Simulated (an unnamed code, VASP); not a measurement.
GaN: VASP beside the unnamed code

File INCAR:

```
ALGO     = Normal         # electronic algorithm
EDIFF    = 1E-7           # SCF threshold, eV
ENCUT    = 520            # plane-wave cutoff, eV
GGA      = CA             # functional
ISIF     = 2              # what is computed and relaxed
ISMEAR   = 0              # smearing method
LASPH    = True           # aspherical terms in the spheres
LCHARG   = True           # write CHGCAR
LELF     = True           # ELF
LREAL    = False          # projectors in reciprocal space
LVHAR    = True         
LWAVE    = False          # write WAVECAR
NBANDS   = 46             # bands
NELM     = 60             # most SCF steps
PREC     = Accurate       # precision mode
SIGMA    = 0.05           # smearing width, eV
```

File KPOINTS:

```
k-points
0
Gamma
  10 10 3
```

File POSCAR:

```
GaN
1.0
   -3.1799996605      0.0000000000      0.0000000000
   -1.5899998302     -2.7539604900      0.0000000000
   -0.3973409576     -0.2294049088     10.3320000000
Ga N
4 4
Direct
    0.2578427083      0.2578427083      0.9062500000
    0.2994927083      0.2994927083      0.4062500000
    0.6536510417      0.6536510417      0.1562500000
    0.6120010417      0.6120010417      0.6562500000
    0.3255239583      0.3255239583      0.0937500000
    0.2838739583      0.2838739583      0.5937500000
    0.6380322917      0.6380322917      0.3437500000
    0.5963822917      0.5963822917      0.8437500000
```

Input for the unnamed code:

```yaml
crystal:
  lattice:
    - [-3.1799996605, 0.0, 0.0]
    - [-1.5899998302, -2.75396049, 0.0]
    - [-0.3973409576, -0.2294049088, 10.332]
  atoms:
    - { symbol: Ga, position: [0.2578427083, 0.2578427083, 0.90625] }
    - { symbol: Ga, position: [0.2994927083, 0.2994927083, 0.40625] }
    - { symbol: Ga, position: [0.6536510417, 0.6536510417, 0.15625] }
    - { symbol: Ga, position: [0.6120010417, 0.6120010417, 0.65625] }
    - { symbol: "N", position: [0.3255239583, 0.3255239583, 0.09375] }
    - { symbol: "N", position: [0.2838739583, 0.2838739583, 0.59375] }
    - { symbol: "N", position: [0.6380322917, 0.6380322917, 0.34375] }
    - { symbol: "N", position: [0.5963822917, 0.5963822917, 0.84375] }
basis:
  ecutwfc: 420
kpoints:
  mp_grid: { grid: [10, 10, 3] }
hamiltonian:
  xc: lda
scf:
  occupations: { method: gaussian, width: 0.05 }
output:
  forces: true
  stress: true
  eigenvalues: true
```

Alike in both runs: task single point; functional LDA; k mesh 10 × 10 × 3; occupations gaussian, width 0.05 eV; no spin polarisation.

|  | VASP | unnamed code |
| --- | --- | --- |
| version | VASP 6.6.1 | unnamed code |
| potentials or method | VASP PAW LDA potentials, release 64 (Ga_d, N), cutoff 520 eV | scalar-relativistic, plane waves, PAW |
| valence electrons in the cell | 72 | 72 |

```tsv
	VASP	unnamed code	unnamed code less VASP
gap on the k mesh at the Fermi level (eV)	1.77	1.76	-0.015
least direct gap on the mesh (eV)	1.77	1.76	-0.015
pressure (GPa)	-3.9	-4.9	-1.01
traceless stress, the component that is largest in VASP (GPa)	3.47	3.49	+0.017
rms of the force components (eV/Å)	0.227	0.229	+0.0019
```

LDA's correlation is that of Perdew and Zunger in VASP and of Perdew and Wang (1992) in the unnamed code. Atom by atom the forces differ by 0.004 eV/Å (rms over components).

Cost of the runs:

|  | VASP | unnamed code |
| --- | --- | --- |
| wall time | not given | 15 s |
| run on | 1 core | 2 threads |
| processor | Intel Xeon Platinum 8259CL (Skylake/Cascade Lake) | Arm Neoverse V1 |
| launch command | `mpirun -np 1 vasp_std > vasp.out` | `dft run input.yaml --threads 2 --pin off --max-ram 5120MiB --backend cpu --events-out ev --progress --plain --runs-dir out` |

Each run was timed once on a shared host, so it is rough. A time includes anything else that the run computed. The unnamed code was a development build. These times show the scale of the cost.
